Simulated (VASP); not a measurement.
# ZnO (rock salt type) (Fm-3m) in VASP: single point with PBE

Aim: the single point of ZnO (rock salt type) with PBE.

Program: VASP 6.6.1. These are calculated values, not measurements. Logs are shortened: lines on timing, memory, paths and dates and some standing lists are left out, and cuts for length are marked.

### Step 1. The cell of the first run

Symmetry: Fm-3m, No. 225, cubic system. Conventional cell: a = 4.386 Å, b = 4.386 Å, c = 4.386 Å, α = 90.00°, β = 90.00°, γ = 90.00°. Zn (site symmetry m-3m) has 6 O at 2.19 Å within 2.9 Å. O (site symmetry m-3m) has 6 Zn at 2.19 Å within 2.9 Å.

### Step 2. Single point, PBE

Contents of INCAR:

```
ALGO = Normal
EDIFF = 1E-7
ENCUT = 520
GGA = PE
ISIF = 2
ISMEAR = -1
LASPH = True
LCHARG = False
LREAL = False
LWAVE = False
NBANDS = 16
NELM = 80
PREC = Accurate
SIGMA = 0.06122561905347299
```

Contents of KPOINTS:

```
k-points
0
Gamma
  43 43 43
```

Contents of POSCAR:

```
ZnO
1.0
    0.0000000000      2.1928918071      2.1928918071
    2.1928918071      0.0000000000      2.1928918071
    2.1928918071      2.1928918071      0.0000000000
Zn O
1 1
Direct
    0.0000000000      0.0000000000      0.0000000000
    0.5000000000      0.5000000000      0.5000000000
```

Potentials or basis: VASP PAW PBE potentials, release 64 (Zn, O).

Command:

```console
> cat potpaw_PBE.64/Zn/POTCAR potpaw_PBE.64/O/POTCAR > POTCAR
> mpirun -np 1 vasp_std > vasp.out
```

OUTCAR:

```text
EDIFF = 1E-7
   ENCUT = 520
   GGA = PE
   ISIF = 2
   ISMEAR = -1
   LASPH = True
   LREAL = False
   NELM = 80
   PREC = Accurate

 ion  position               nearest neighbor table
   1  0.000  0.000  0.000-   2 2.19   2 2.19   2 2.19   2 2.19   2 2.19   2 2.19
   2  0.500  0.500  0.500-   1 2.19   1 2.19   1 2.19   1 2.19   1 2.19   1 2.19

  LATTYP: Found a face centered cubic cell.
 ALAT       =     4.3857836142

  Lattice vectors:

 A1 = (   0.0000000000,   2.1928918071,   2.1928918071)
 A2 = (   2.1928918071,   0.0000000000,   2.1928918071)
 A3 = (   2.1928918071,   2.1928918071,   0.0000000000)

Analysis of symmetry for initial positions (statically):
=====================================================================
 Subroutine PRICEL returns:
 Original cell was already a primitive cell.

 Routine SETGRP: Setting up the symmetry group for a
 face centered cubic supercell.

 Subroutine GETGRP returns: Found 48 space group operations
 (whereof 48 operations were pure point group operations)
 out of a pool of 48 trial point group operations.

The static configuration has the point symmetry O_h .

Analysis of symmetry for dynamics (positions and initial velocities):
=====================================================================
 Subroutine PRICEL returns:
 Original cell was already a primitive cell.

 Routine SETGRP: Setting up the symmetry group for a
 face centered cubic supercell.

 Subroutine GETGRP returns: Found 48 space group operations
 (whereof 48 operations were pure point group operations)
 out of a pool of 48 trial point group operations.

The dynamic configuration has the point symmetry O_h .

 Subroutine INISYM returns: Found 48 space group operations
 (whereof 48 operations are pure point group operations),
 and found     1 'primitive' translations

----------------------------------------------------------------------------------------

                                     Primitive cell

  volume of cell :      21.0902

  direct lattice vectors                    reciprocal lattice vectors
     0.000000000  2.192891807  2.192891807    -0.228009425  0.228009425  0.228009425
     2.192891807  0.000000000  2.192891807     0.228009425 -0.228009425  0.228009425
     2.192891807  2.192891807  0.000000000     0.228009425  0.228009425 -0.228009425

  length of vectors
     3.101217334  3.101217334  3.101217334     0.394923909  0.394923909  0.394923909

  position of ions in fractional coordinates (direct lattice)
     0.000000000  0.000000000  0.000000000
     0.500000000  0.500000000  0.500000000

  ion indices of the primitive-cell ions
   primitive index   ion index
                 1           1
                 2           2

----------------------------------------------------------------------------------------

 KPOINTS: k-points

Automatic generation of k-mesh.
 Grid dimensions read from file:
 generate k-points for:   43   43   43

 Generating k-lattice:

  Cartesian coordinates                     Fractional coordinates (reciprocal lattice)
    -0.005302545  0.005302545  0.005302545     0.023255814  0.000000000  0.000000000
     0.005302545 -0.005302545  0.005302545     0.000000000  0.023255814  0.000000000
     0.005302545  0.005302545 -0.005302545     0.000000000  0.000000000  0.023255814

  Length of vectors
     0.009184277  0.009184277  0.009184277

  Shift w.r.t. Gamma in fractional coordinates (k-lattice)
     0.000000000  0.000000000  0.000000000

 Subroutine IBZKPT returns following result:
 ===========================================

 Found   2024 irreducible k-points:

 Following reciprocal coordinates:
            Coordinates               Weight
  0.000000  0.000000  0.000000      1.000000
  0.023256  0.000000  0.000000      8.000000
  0.046512  0.000000  0.000000      8.000000
  0.069767  0.000000  0.000000      8.000000
  0.093023  0.000000  0.000000      8.000000
  0.116279  0.000000  0.000000      8.000000
[... 16 lines left out ...]
  0.023256  0.023256  0.000000      6.000000
  0.046512  0.023256  0.000000     24.000000
 [... further k-points ...]
   k-points           NKPTS =   2024   k-points in BZ     NKDIM =   2024   number of bands    NBANDS=     16
   number of dos      NEDOS =    301   number of ions     NIONS =      2
   total plane-waves  NPLWV =  13824
   dimension x,y,z NGX =    24 NGY =   24 NGZ =   24
   dimension x,y,z NGXF=    48 NGYF=   48 NGZF=   48
   ions per type =               1   1
   NGX,Y,Z   is equivalent  to a cutoff of  12.87, 12.87, 12.87 a.u.
   NGXF,Y,Z  is equivalent  to a cutoff of  25.73, 25.73, 25.73 a.u.
 SYSTEM =  unknown system
   PREC   = accura    normal or accurate (medium, high low for compatibility)
   ISTART =      0    job   : 0-new  1-cont  2-samecut
   ICHARG =      2    charge: 1-file 2-atom 10-const
   ISPIN  =      1    spin polarized calculation?
   LNONCOLLINEAR =      F non collinear calculations
   LSORBIT =      F    spin-orbit coupling
   LASPH  =      T    aspherical Exc in radial PAW
   ENCUT  =  520.0 eV  38.22 Ry    6.18 a.u.   5.77  5.77  5.77*2*pi/ulx,y,z
   NELM   =     80;   NELMIN=  2; NELMDL= -5     # of ELM steps
   EDIFF  = 0.1E-06   stopping-criterion for ELM
   LREAL  =      F    real-space projection
   EDIFFG = 0.1E-05   stopping-criterion for IOM
   NSW    =      0    number of steps for IOM
   IBRION =     -1    ionic relax: 0-MD 1-quasi-New 2-CG
   NFREE  =      0    steps in history (QN), initial steepest desc. (CG)
   ISIF   =      2    stress and relaxation
   ISYM   =      2    0-nonsym 1-usesym 2-fastsym
   POTIM  = 0.5000    time-step for ionic-motion
   TEBEG  =    0.0;   TEEND  =   0.0 temperature during run
   PSTRESS=    0.0 pullay stress
   NELECT =      18.0000    total number of electrons
   NUPDOWN=      -1.0000    fix difference up-down
   EMIN   =  10.00;   EMAX   =-10.00  energy-range for DOS
   EFERMI =   0.00;   METHOD = LEGACY
   ISMEAR =    -1;   SIGMA  =   0.06  broadening in eV -4-tet -1-fermi 0-gaus
   EFERMI_NEDOS =   21; number of points for ismear=-14 and -15
   IALGO  =     38    algorithm
   IMIX   =      4    mixing-type and parameters
     AMIX     =   0.40;   BMIX     =  1.00
     AMIX_MAG =   1.60;   BMIX_MAG =  1.00
  volume/ion in A,a.u.               =      10.55        71.16
  Fermi-wavevector in a.u.,A,eV,Ry     =   1.552882  2.934522 32.809668  2.411443
  Thomas-Fermi vector in A             =   2.657193
   LORBIT       =      0    0 simple, 1 ext, 2 COOP (PROOUT), +10 PAW based schemes
   GGA     = PE    functional components
   LHFCALC =     F    Hartree Fock is set to
   AEXX    =    0.0000 exact exchange contribution
   IVDW    =     0    specifies the selected vdW correction
   LEPSILON=     F    determine dielectric tensor
   LRPA    =     F    only Hartree local field effects (RPA)
 non-spin polarized calculation
  energy-cutoff  :      520.00
  volume of cell :       21.09
 maximum number of plane-waves:       588
   NGX = 11   NGY = 11   NGZ = 11

 number of electron      17.9999996 magnetization

 Free energy of the ion-electron system (eV)
  ---------------------------------------------------
  ext. energy  EPLUGINS =         0.00000000
  ---------------------------------------------------
  free energy    TOTEN  =        -8.62217073 eV

  energy without entropy =       -8.62214579  energy(sigma->0) =       -8.62215826

 E-fermi :   2.4775     XC(G=0): -11.8835

 val. band max:        2.0033887656   @ k =   0.4884   0.0000   0.0000
 cond. band min:       2.5631109223   @ k =   0.0000   0.0000   0.0000
 fundamental gap:      0.5597221567
 Fermi energy:         2.4775425832

 k-point     1 :       0.0000    0.0000    0.0000
  band No.  band energies     occupation
      1     -15.9475      2.00000
      2      -2.7477      2.00000
      3      -2.7477      2.00000
      4      -2.7477      2.00000
      5      -2.5636      2.00000
      6      -2.5636      2.00000
[... 8 lines left out ...]
     15      20.3996      0.00000
     16      20.3996      0.00000

 k-point     2 :       0.0233    0.0000    0.0000
  band No.  band energies     occupation
      1     -15.9423      2.00000
      2      -2.7504      2.00000
      3      -2.7470      2.00000
      4      -2.7470      2.00000
      5      -2.5689      2.00000
      6      -2.5689      2.00000
[... 8 lines left out ...]
     15      20.4338      0.00000
     16      20.4338      0.00000

 k-point     3 :       0.0465    0.0000    0.0000
  band No.  band energies     occupation
      1     -15.9266      2.00000
      2      -2.7590      2.00000
      3      -2.7454      2.00000
      4      -2.7454      2.00000
      5      -2.5841      2.00000
      6      -2.5841      2.00000
[... 8 lines left out ...]
     15      20.5201      0.00000
     16      20.5201      0.00000

 k-point     4 :       0.0698    0.0000    0.0000
  band No.  band energies     occupation
      1     -15.9005      2.00000
      2      -2.7743      2.00000
      3      -2.7449      2.00000
      4      -2.7449      2.00000
      5      -2.6063      2.00000
      6      -2.6063      2.00000
[... 8 lines left out ...]
     15      20.6375      0.00000
     16      20.6375      0.00000
[... 324 lines left out ...]
 k-point    22 :       0.4884    0.0000    0.0000
  band No.  band energies     occupation
      1     -14.7861      2.00000
      2      -4.7789      2.00000
      3      -3.5061      2.00000
      4      -3.5061      2.00000
      5      -2.3887      2.00000
      6      -2.3887      2.00000
[... 8 lines left out ...]
     15      25.6814      0.00000
     16      25.6814      0.00000

 k-point    23 :       0.0233    0.0233    0.0000
  band No.  band energies     occupation
      1     -15.9405      2.00000
      2      -2.7496      2.00000
      3      -2.7476      2.00000
      4      -2.7476      2.00000
      5      -2.5788      2.00000
      6      -2.5627      2.00000
[... 8 lines left out ...]
     15      20.5244      0.00000
     16      20.6747      0.00000

 k-point    24 :       0.0465    0.0233    0.0000
  band No.  band energies     occupation
      1     -15.9283      2.00000
      2      -2.7556      2.00000
      3      -2.7470      2.00000
      4      -2.7456      2.00000
      5      -2.5989      2.00000
      6      -2.5668      2.00000
[... 8 lines left out ...]
     15      20.5430      0.00000
     16      20.8845      0.00000

 [... further k-points ...]

------------------------ aborting loop because EDIFF is reached ----------------------------------------

  FORCE on cell =-STRESS in cart. coord.  units (eV):
  Direction    XX          YY          ZZ          XY          YZ          ZX
  --------------------------------------------------------------------------------------
  -------------------------------------------------------------------------------------
  Total       -0.6640636     -0.6640636     -0.6640636      0.0000000      0.0000000      0.0000000
  in kB      -50.4473856    -50.4473856    -50.4473856      0.0000000      0.0000000      0.0000000
  external PRESSURE =     -50.4473856 kB  Pullay stress =       0.0000000 kB

 VOLUME and BASIS-vectors are now :
 -----------------------------------------------------------------------------
  energy-cutoff  :      520.00
  volume of cell :       21.09
      direct lattice vectors                 reciprocal lattice vectors
     0.000000000  2.192891807  2.192891807    -0.228009425  0.228009425  0.228009425
     2.192891807  0.000000000  2.192891807     0.228009425 -0.228009425  0.228009425
     2.192891807  2.192891807  0.000000000     0.228009425  0.228009425 -0.228009425

 POSITION                                       TOTAL-FORCE (eV/Angst)
 -----------------------------------------------------------------------------------
      0.00000      0.00000      0.00000        -0.000000      0.000000     -0.000000
      2.19289      2.19289      2.19289         0.000000     -0.000000      0.000000
 -----------------------------------------------------------------------------------
    total drift:                                0.000000     -0.000000     -0.000000

  FREE ENERGIE OF THE ION-ELECTRON SYSTEM (eV)
  ---------------------------------------------------
  free  energy   TOTEN  =        -8.6221707300 eV

  energy  without entropy=       -8.6221457944  energy(sigma->0) =       -8.62215826
```

Run time: 13 min. Hardware: 1 thread of Intel Xeon 8259CL, shared host; peak memory 0.73 GiB.

What came out:

```
Free energy            : -8.6222 eV
Pressure               : -5.0 GPa
Band gap on the k mesh : 0.56 eV (least direct gap 1.67 eV)
```

Levels at points of the mesh, in eV from the valence-band top:
```tsv
k point	band 6	band 7	band 8	band 9	band 10	band 11	band 12	band 13
(0.00, 0.00, 0.00)	-4.57	-1.11	-1.11	-1.11	0.56	17.55	17.55	17.55
```

Caveat: the cell stands under tension; semilocal functionals underestimate gaps, and a narrow one can read as zero; an odd mesh through Γ misses points on the zone boundary, where band edges can lie.
